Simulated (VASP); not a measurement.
# KBr (Fm-3m) in VASP: further runs

The runs below take KBr through elastic constants, dielectric tensor, with LDA, revPBE+D3(BJ).

Everything below comes from runs of VASP 6.6.1. Logs are shortened: lines on timing, memory, paths and dates and some standing lists are left out, and cuts for length are marked.

**1. The cell of the first run**

It takes space group Fm-3m (No. 225, cubic). The conventional cell has a = 6.600 Å, b = 6.600 Å, c = 6.600 Å, α = 90.00°, β = 90.00°, γ = 90.00°. Within 4.3 Å of Br (site symmetry m-3m) lie 6 K at 3.30 Å. K (site symmetry m-3m) has 6 Br at 3.30 Å within 4.3 Å.

**2. Elastic constants, LDA**

INCAR

```
SYSTEM = KBr
ALGO = Normal
EDIFF = 1E-8
ENCUT = 600
GGA = CA
IBRION = 6
ISIF = 3
ISMEAR = 0
LASPH = .TRUE.
LCHARG = .TRUE.
LREAL = .FALSE.
LWAVE = .FALSE.
NBANDS = 15
NELM = 60
NFREE = 2
NSW = 1
POTIM = 0.015
PREC = Accurate
SIGMA = 0.01
```

KPOINTS

```
k-points
0
G
  5 5 5
  0 0 0
```

POSCAR

```
KBr
1.0
    0.0000000000      3.3000000000      3.3000000000
    3.3000000000      0.0000000000      3.3000000000
    3.3000000000      3.3000000000      0.0000000000
Br K
1 1
Direct
    0.5000000000      0.5000000000      0.5000000000
    0.0000000000      0.0000000000      0.0000000000
```

Potentials or basis: VASP PAW LDA potentials, release 64 (Br, K_sv).

On the command line:

```sh
cat potpaw_LDA.64/Br/POTCAR potpaw_LDA.64/K_sv/POTCAR > POTCAR
mpirun -np 1 vasp_std > vasp.out
```

OUTCAR:

```text
SYSTEM = KBr
   EDIFF = 1E-8
   ENCUT = 600
   GGA = CA
   IBRION = 6
   ISIF = 3
   ISMEAR = 0
   LASPH = .TRUE.
   LREAL = .FALSE.
   NELM = 60
   NFREE = 2
   NSW = 1
   POTIM = 0.015
   PREC = Accurate

 ion  position               nearest neighbor table
   1  0.500  0.500  0.500-   2 3.30   2 3.30   2 3.30   2 3.30   2 3.30   2 3.30
   2  0.000  0.000  0.000-   1 3.30   1 3.30   1 3.30   1 3.30   1 3.30   1 3.30

  LATTYP: Found a face centered cubic cell.
 ALAT       =     6.6000000000

  Lattice vectors:

 A1 = (   0.0000000000,   3.3000000000,   3.3000000000)
 A2 = (   3.3000000000,   0.0000000000,   3.3000000000)
 A3 = (   3.3000000000,   3.3000000000,   0.0000000000)

Analysis of symmetry for initial positions (statically):
=====================================================================
 Subroutine PRICEL returns:
 Original cell was already a primitive cell.

 Routine SETGRP: Setting up the symmetry group for a
 face centered cubic supercell.

 Subroutine GETGRP returns: Found 48 space group operations
 (whereof 48 operations were pure point group operations)
 out of a pool of 48 trial point group operations.

The static configuration has the point symmetry O_h .

Analysis of symmetry for dynamics (positions and initial velocities):
=====================================================================
 Subroutine PRICEL returns:
 Original cell was already a primitive cell.

 Routine SETGRP: Setting up the symmetry group for a
 face centered cubic supercell.

 Subroutine GETGRP returns: Found 48 space group operations
 (whereof 48 operations were pure point group operations)
 out of a pool of 48 trial point group operations.

The dynamic configuration has the point symmetry O_h .

 Subroutine INISYM returns: Found 48 space group operations
 (whereof 48 operations are pure point group operations),
 and found     1 'primitive' translations

----------------------------------------------------------------------------------------

[... 313 lines left out ...]
  ext. energy  EPLUGINS =         0.00000000
  ---------------------------------------------------
  free energy    TOTEN  =        -6.79728285 eV

  energy without entropy =       -6.79728285  energy(sigma->0) =       -6.79728285

 E-fermi :  -1.8504     XC(G=0):  -7.8859

 val. band max:       -1.9137725821   @ k =   0.0000   0.0000   0.0000
 cond. band min:       2.1250798144   @ k =   0.0000   0.0000   0.0000
 fundamental gap:      4.0388523965
 Fermi energy:        -1.8504275221

 k-point     1 :       0.0000    0.0000    0.0000
  band No.  band energies     occupation
      1     -29.3219      2.00000
      2     -14.2376      2.00000
      3     -13.0369      2.00000
      4     -13.0369      2.00000
      5     -13.0369      2.00000
      6      -1.9138      2.00000
      7      -1.9138      2.00000
      8      -1.9138      2.00000
      9       2.1251      0.00000
     10       5.4325      0.00000
     11       5.4326      0.00000
     12       5.4326      0.00000
     13       6.3057      0.00000
     14       6.3061      0.00000
[... 334 lines left out ...]
  FREE ENERGIE OF THE ION-ELECTRON SYSTEM (eV)
  ---------------------------------------------------
  free  energy   TOTEN  =        -6.7972828459 eV

  energy  without entropy=       -6.7972828459  energy(sigma->0) =       -6.79728285

 INTERNAL STRAIN TENSORS FROM STRAINED CELLS
 ============================================

 INTERNAL STRAIN TENSOR FOR ION    1 for displacements in x,y,z  (eV/Angst):
          X           Y           Z          XY          YZ          ZX
  --------------------------------------------------------------------------------
  x    -0.00000    -0.00000     0.00000     0.00000     0.00000    -0.00000
  y     0.00000     0.00000     0.00000    -0.00000     0.00000     0.00000
  z    -0.00000     0.00000     0.00000     0.00000     0.00000     0.00000

 INTERNAL STRAIN TENSORS FROM DISPLACED ATOMS
 ============================================

 INTERNAL STRAIN TENSOR FOR ION    1 for displacements in x,y,z  (eV/Angst):
          X           Y           Z          XY          YZ          ZX
  --------------------------------------------------------------------------------
  x     0.00000     0.00000     0.00000     0.00000     0.00000     0.00000
  y     0.00000     0.00000     0.00000     0.00000     0.00000     0.00000
  z     0.00000     0.00000     0.00000     0.00000     0.00000     0.00000

 INTERNAL STRAIN TENSOR FOR ION    2 for displacements in x,y,z  (eV/Angst):
          X           Y           Z          XY          YZ          ZX
  --------------------------------------------------------------------------------
  x     0.00000     0.00000     0.00000     0.00000     0.00000     0.00000
  y     0.00000     0.00000     0.00000     0.00000     0.00000     0.00000
  z     0.00000     0.00000     0.00000     0.00000     0.00000     0.00000

 Eigenvectors and eigenvalues of the dynamical matrix
 ----------------------------------------------------

   1 f  =    3.025766 THz    19.011451 2PiTHz  100.928703 cm-1    12.513559 meV
             X         Y         Z           dx          dy          dz
      3.300000  3.300000  3.300000    -0.573077    0.000000    0.000000
      0.000000  0.000000  0.000000     0.819501    0.000000    0.000000
[... 21 lines left out ...]
   6 f/i=    0.000423 THz     0.002659 2PiTHz    0.014117 cm-1     0.001750 meV
             X         Y         Z           dx          dy          dz
      3.300000  3.300000  3.300000     0.000000    0.000000    0.819501
      0.000000  0.000000  0.000000     0.000000    0.000000    0.573077

--------------------------------------------------------------------------------------------------------

 ELASTIC MODULI CONTR FROM IONIC RELAXATION (kBar)
 Direction    XX          YY          ZZ          XY          YZ          ZX
 --------------------------------------------------------------------------------
 XX           0.0000      0.0000      0.0000      0.0000      0.0000      0.0000
 YY           0.0000      0.0000      0.0000      0.0000      0.0000      0.0000
 ZZ           0.0000      0.0000      0.0000      0.0000      0.0000      0.0000
 XY           0.0000      0.0000      0.0000      0.0000      0.0000      0.0000
 YZ           0.0000      0.0000      0.0000      0.0000      0.0000      0.0000
 ZX           0.0000      0.0000      0.0000      0.0000      0.0000      0.0000
 --------------------------------------------------------------------------------

 TOTAL ELASTIC MODULI (kBar)
 Direction    XX          YY          ZZ          XY          YZ          ZX
 --------------------------------------------------------------------------------
 XX         302.4613     49.8992     49.8992      0.0000     -0.0000      0.0000
 YY          49.8992    302.4613     49.8992      0.0000      0.0000      0.0000
 ZZ          49.8992     49.8992    302.4613     -0.0000     -0.0000      0.0000
 XY           0.0000      0.0000     -0.0000     57.0514      0.0000     -0.0000
 YZ          -0.0000      0.0000     -0.0000      0.0000     57.0514      0.0000
 ZX           0.0000      0.0000      0.0000     -0.0000      0.0000     57.0514
 --------------------------------------------------------------------------------
```

stdout:

```text
POSCAR found type information on POSCAR BrK
 POSCAR found :  2 types and       2 ions
 scaLAPACK will be used
 LDA part: xc-table for (Slater(with rela. corr.)+CA(PZ))
 , standard interpolation
 POSCAR, INCAR and KPOINTS ok, starting setup
 FFT: planning ... GRIDC
 FFT: planning ... GRID_SOFT
 FFT: planning ... GRID
 WAVECAR not read
 entering main loop
 Found     2 degrees of freedom:
 Adding 6 more for cell shape distortion
 Finite differences POTIM= 0.01500 DOF=   8
 bond charge predicted
 Finite differences progress:
 bond charge predicted
 Finite differences progress:
 bond charge predicted
 Finite differences progress:
 bond charge predicted
 Finite differences progress:
 bond charge predicted
 Finite differences progress:
 bond charge predicted
 Finite differences progress:
 bond charge predicted
 Finite differences progress:
 bond charge predicted
 Finite differences progress:
 bond charge predicted
 Finite differences progress:
 bond charge predicted
 Finite differences progress:
 bond charge predicted
 Finite differences progress:
 bond charge predicted
 Finite differences progress:
 bond charge predicted
 Finite differences progress:
 bond charge predicted
 Finite differences progress:
 bond charge predicted
 Finite differences progress:
 bond charge predicted
 Finite differences progress:
```

Wall time 7.2 min (1 thread of Intel Xeon Platinum 8488C (Sapphire Rapids), shared host); peak memory 0.25 GiB.

What came out:

```yaml
Elastic_constants_C11_C12_C44: 29, 3, 6 GPa
Voigt_bulk_modulus: 12 GPa
Highest_phonon_frequency_at_Γ_LO-TO_splitting_left_out: 101 cm⁻¹
```

Phonon frequencies in cm⁻¹ (negative: imaginary):
```csv
q point,frequencies
"(0.000, 0.000, 0.000)",0 0 0 101 101 101
```

Elastic tensor in Voigt notation (GPa, in the Cartesian axes of the cell as first typed):
```
29  3  3  0  0  0
 3 29  3  0  0  0
 3  3 29  0  0  0
 0  0  0  6  0  0
 0  0  0  0  6  0
 0  0  0  0  0  6
```

Clamped-ion elastic tensor (GPa):
```
29  3  3  0  0  0
 3 29  3  0  0  0
 3  3 29  0  0  0
 0  0  0  6  0  0
 0  0  0  0  6  0
 0  0  0  0  0  6
```

Pressure term: the cell is under a tension of 1.6 GPa (a pressure of −1.6 GPa), the mean of the first three numbers on OUTCAR's first "in kB" line. That line isn't among those quoted here. VASP's IBRION = 6 tables leave the pressure out of the nine constants of the upper-left block (C11, C12, …, C33). This is a convention, and it matters only for a stressed cell: the moduli and the test of stability need the slopes of stress against strain, which include it. So 1.6 GPa was taken from those nine, and the others, such as C44, are unchanged. That makes C11 29 GPa in place of 30, and the Voigt bulk modulus 12 GPa in place of 13. The table in the OUTCAR excerpt is as VASP printed it.

Caveat: the cell is under stress, which shifts elastic constants.

**3. Dielectric tensor, revPBE+D3(BJ)**

This run uses another cell than the first one, of 38.81 Å³/atom.

INCAR

```
PREC = Accurate
ENCUT = 520
EDIFF = 1E-8
ISMEAR = 0
SIGMA = 0.01
LREAL = F
LASPH = T
NELM = 100
ALGO = Normal
ISIF = 2
LWAVE = F
LCHARG = F
GGA = RE
IVDW = 12
LEPSILON = T
```

KPOINTS

```
Automatic mesh
0
Gamma
  7 7 7
```

POSCAR

```
KBr
1.0
    0.0000000000      3.3857523744      3.3857523744
    3.3857523744      0.0000000000      3.3857523744
    3.3857523744      3.3857523744      0.0000000000
Br K
1 1
Direct
    0.5000000000      0.5000000000      0.5000000000
    0.0000000000      0.0000000000      0.0000000000
```

Potentials or basis: VASP PAW PBE potentials, release 64 (Br, K_sv).

On the command line:

```sh
cat potpaw_PBE.64/Br/POTCAR potpaw_PBE.64/K_sv/POTCAR > POTCAR
mpirun -np 1 vasp_std > vasp.out
```

OUTCAR:

```text
PREC = Accurate
   ENCUT = 520
   EDIFF = 1E-8
   ISMEAR = 0
   LREAL = F
   LASPH = T
   NELM = 100
   ISIF = 2
   GGA = RE
   IVDW = 12
   LEPSILON = T
 IVDW          = 12

 ion  position               nearest neighbor table
   1  0.500  0.500  0.500-
   2  0.000  0.000  0.000-

  LATTYP: Found a face centered cubic cell.
 ALAT       =     6.7715047488

  Lattice vectors:

 A1 = (   0.0000000000,   3.3857523744,   3.3857523744)
 A2 = (   3.3857523744,   0.0000000000,   3.3857523744)
 A3 = (   3.3857523744,   3.3857523744,   0.0000000000)

Analysis of symmetry for initial positions (statically):
=====================================================================
 Subroutine PRICEL returns:
 Original cell was already a primitive cell.

 Routine SETGRP: Setting up the symmetry group for a
 face centered cubic supercell.

 Subroutine GETGRP returns: Found 48 space group operations
 (whereof 48 operations were pure point group operations)
 out of a pool of 48 trial point group operations.

The static configuration has the point symmetry O_h .

Analysis of symmetry for dynamics (positions and initial velocities):
=====================================================================
 Subroutine PRICEL returns:
 Original cell was already a primitive cell.

 Routine SETGRP: Setting up the symmetry group for a
 face centered cubic supercell.

 Subroutine GETGRP returns: Found 48 space group operations
 (whereof 48 operations were pure point group operations)
 out of a pool of 48 trial point group operations.

The dynamic configuration has the point symmetry O_h .

 Subroutine INISYM returns: Found 48 space group operations
 (whereof 48 operations are pure point group operations),
 and found     1 'primitive' translations

----------------------------------------------------------------------------------------

                                     Primitive cell

  volume of cell :      77.6239

  direct lattice vectors                    reciprocal lattice vectors
     0.000000000  3.385752374  3.385752374    -0.147677664  0.147677664  0.147677664
     3.385752374  0.000000000  3.385752374     0.147677664 -0.147677664  0.147677664
     3.385752374  3.385752374  0.000000000     0.147677664  0.147677664 -0.147677664

  length of vectors
     4.788176927  4.788176927  4.788176927     0.255785216  0.255785216  0.255785216

  position of ions in fractional coordinates (direct lattice)
     0.500000000  0.500000000  0.500000000
     0.000000000  0.000000000  0.000000000

  ion indices of the primitive-cell ions
   primitive index   ion index
                 1           1
                 2           2

----------------------------------------------------------------------------------------

 KPOINTS: Automatic mesh

Automatic generation of k-mesh.
 Grid dimensions read from file:
 generate k-points for:    7    7    7

 Generating k-lattice:

[... 391 lines left out ...]
  band No.  band energies     occupation
      1     -29.9615      2.00000
      2     -14.1194      2.00000
      3     -13.4482      2.00000
      4     -13.4319      2.00000
      5     -13.3004      2.00000
      6      -2.4845      2.00000
      7      -2.4536      2.00000
      8      -2.2672      2.00000
      9       5.2871      0.00000
     10       5.9516      0.00000
     11       6.3025      0.00000
     12       6.9837      0.00000

  FORCE on cell =-STRESS in cart. coord.  units (eV):
  Direction    XX          YY          ZZ          XY          YZ          ZX
  --------------------------------------------------------------------------------------
  -------------------------------------------------------------------------------------
  Total      -0.40646    -0.40646    -0.40646     0.00000     0.00000    -0.00000
  in kB      -8.38953    -8.38953    -8.38953     0.00000     0.00000    -0.00000
  external pressure =       -8.39 kB  Pullay stress =        0.00 kB

 VOLUME and BASIS-vectors are now :
 -----------------------------------------------------------------------------
  energy-cutoff  :      520.00
  volume of cell :       77.62
      direct lattice vectors                 reciprocal lattice vectors
     0.000000000  3.385752374  3.385752374    -0.147677664  0.147677664  0.147677664
     3.385752374  0.000000000  3.385752374     0.147677664 -0.147677664  0.147677664
     3.385752374  3.385752374  0.000000000     0.147677664  0.147677664 -0.147677664

 POSITION                                       TOTAL-FORCE (eV/Angst)
 -----------------------------------------------------------------------------------
      3.38575      3.38575      3.38575         0.000000     -0.000000      0.000000
      0.00000      0.00000      0.00000        -0.000000      0.000000     -0.000000
 -----------------------------------------------------------------------------------
    total drift:                                0.000000      0.000000      0.000000

  FREE ENERGIE OF THE ION-ELECTRON SYSTEM (eV)
  ---------------------------------------------------
  free  energy   TOTEN  =        -6.6082767005 eV

  energy  without entropy=       -6.6082767005  energy(sigma->0) =       -6.60827670

 HEAD OF MICROSCOPIC STATIC DIELECTRIC TENSOR (INDEPENDENT PARTICLE, excluding Hartree and local field effects)
 ------------------------------------------------------
           2.646826     0.000000     0.000000
           0.000000     2.646826     0.000000
          -0.000000     0.000000     2.646826
 ------------------------------------------------------

 Free energy of the ion-electron system (eV)
  ---------------------------------------------------
  ---------------------------------------------------
  free energy    TOTEN  =        -0.36401375 eV

  energy without entropy =       -0.36401375

------------------------ aborting loop because EDIFF is reached ----------------------------------------

 Edisp (eV)   -0.69701

 E8    (eV) :    -0.4998
[... 7 lines left out ...]
 E8    (eV) :    -0.4998

--------------------------------------- Ionic step        3  -------------------------------------------

 Free energy of the ion-electron system (eV)
  ---------------------------------------------------
  ---------------------------------------------------
  free energy    TOTEN  =        -0.36401400 eV

  energy without entropy =       -0.36401400

------------------------ aborting loop because EDIFF is reached ----------------------------------------

 Edisp (eV)   -0.69701

 E8    (eV) :    -0.4998

 PIEZOELECTRIC TENSOR FIELD DIRECTION 3  (e Angst)
 -----------------------------------------------------------------------------
    -0.00014  0.00000 -0.00000           (  0.00000  0.00000 -0.00000)
     0.00000 -0.00014 -0.00000           (  0.00000  0.00000  0.00000)
     0.00000  0.00000 -0.00075           ( -0.00000  0.00000  0.00000)

 PIEZOELECTRIC TENSOR FIELD DIRECTION 3  (C/m^2)
 -----------------------------------------------------------------------------
    -0.00003  0.00000 -0.00000
     0.00000 -0.00003 -0.00000
     0.00000  0.00000 -0.00016

 MACROSCOPIC STATIC DIELECTRIC TENSOR (including local field effects in DFT)
 ------------------------------------------------------
           2.417494    -0.000000     0.000000
          -0.000000     2.417494     0.000000
           0.000000     0.000000     2.417494
 ------------------------------------------------------

 PIEZOELECTRIC TENSOR (including local field effects)  for field in x, y, z        (e  Angst)
          XX          YY          ZZ          XY          YZ          ZX
  --------------------------------------------------------------------------------
  x     0.00000     0.00000     0.00000     0.00000     0.00000     0.00000
  y     0.00000     0.00000     0.00000     0.00000     0.00000     0.00000
  z     0.00000     0.00000     0.00000     0.00000     0.00000     0.00000

 PIEZOELECTRIC TENSOR (including local field effects)  for field in x, y, z        (C/m^2)
          XX          YY          ZZ          XY          YZ          ZX
  --------------------------------------------------------------------------------
  x     0.00000     0.00000     0.00000     0.00000     0.00000     0.00000
  y     0.00000     0.00000     0.00000     0.00000     0.00000     0.00000
  z     0.00000     0.00000     0.00000     0.00000     0.00000     0.00000

 BORN EFFECTIVE CHARGES (including local field effects) (in |e|, cummulative output)
 ---------------------------------------------------------------------------------
 ion    1
    1    -1.14576     0.00000    -0.00000
    2     0.00000    -1.14576    -0.00000
    3     0.00000     0.00000    -1.14576
 ion    2
    1     1.14576    -0.00000     0.00000
    2    -0.00000     1.14576     0.00000
    3    -0.00000    -0.00000     1.14576
```

OSZICAR:

```text
N       E                     dE             d eps       ncg     rms          rms(c)
DAV:   1     0.103724105414E+03    0.10372E+03   -0.68049E+03   480   0.114E+03
DAV:   2     0.816708298466E+00   -0.10291E+03   -0.94216E+02   596   0.258E+02
[... 12 lines left out ...]
RMM:  16    -0.364013031207E+00   -0.73242E-06    0.91194E-09  2136   0.569E-04    0.102E-03
RMM:  17    -0.364013636054E+00   -0.60485E-06    0.15027E-08  2103   0.517E-04    0.599E-04
RMM:  18    -0.364013883576E+00   -0.24752E-06   -0.73754E-08  2004   0.454E-04    0.367E-04
RMM:  19    -0.364014054150E+00   -0.17057E-06    0.43583E-08  1965   0.458E-04    0.949E-05
RMM:  20    -0.364014041359E+00    0.12790E-07    0.15268E-08  1671   0.406E-04    0.112E-05
RMM:  21    -0.364014009901E+00    0.31458E-07    0.73823E-08  1338   0.391E-04    0.112E-05
RMM:  22    -0.364013999694E+00    0.10207E-07    0.86497E-08  1259   0.389E-04    0.300E-06
```

It took 9.9 min on 1 thread of Oxide Virtual Turin-like, shared host; peak memory 0.28 GiB.

Results:

| Quantity | Value |
| --- | --- |
| Band gap on the k mesh | 4.53 eV |
| Electronic dielectric tensor (diagonal) | 2.42 |
| Born charges (mean of the diagonal) | Br -1.15; K +1.15 e |
| Dispersion energy per atom | -0.349 eV |

Electronic dielectric tensor:
```
2.42 0.00 0.00
0.00 2.42 0.00
0.00 0.00 2.42
```

Born effective charge tensors (e):
atom 1, Br
```
-1.15  0.00  0.00
 0.00 -1.15  0.00
 0.00  0.00 -1.15
```
atom 2, K
```
1.15 0.00 0.00
0.00 1.15 0.00
0.00 0.00 1.15
```

Caveat: the PAW data sets were made with another functional, which shifts forces and pressure a little; an odd mesh through Γ misses points on the zone boundary, where band edges can lie.
